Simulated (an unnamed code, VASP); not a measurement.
## Two plane-wave programs on W

```
W
1.0
     0.00000    0.00000    3.26619
     3.26619    0.00000    0.00000
     0.00000    3.26619    0.00000
W
2
Direct
  0.00000 0.00000 0.00000
  0.50000 0.50000 0.50000
```

Alike in both runs: task single point; functional r2SCAN; k mesh 6 × 6 × 6; no spin polarisation.

|  | VASP | unnamed code |
| --- | --- | --- |
| version | VASP 6.6.1 | unnamed code |
| potentials or method | VASP PAW PBE potentials, release 64 (W_sv) | PAW plane waves |
| plane-wave cutoff (eV) | 550 | 600 |
| occupations | fermi-dirac, width 0.1 eV | fermi-dirac |
| valence electrons in the cell | 28 | 28 |

```csv
,VASP,unnamed code,unnamed code less VASP
gap on the k mesh at the Fermi level (eV),none,none,-
pressure (GPa),-23.7,-24.5,-0.78
```

VASP's potentials were made for PBE, not for r2SCAN. A gap of «none» marks a metal or a gap that the smearing closes.

Neither program's run includes spin-orbit coupling.

Cost of the runs:

- unnamed code: 1.6 s of wall time on 1 thread of an AMD EPYC 9R14 (Zen 4), started by `dft run input.yaml --threads 1 --pin off --max-ram 2560MiB --backend cpu --events-out ev --progress --plain --runs-dir out`.

Each time is that of a single run on a shared host, so it is rough. A time includes anything else that the run computed. The unnamed code was a development build.
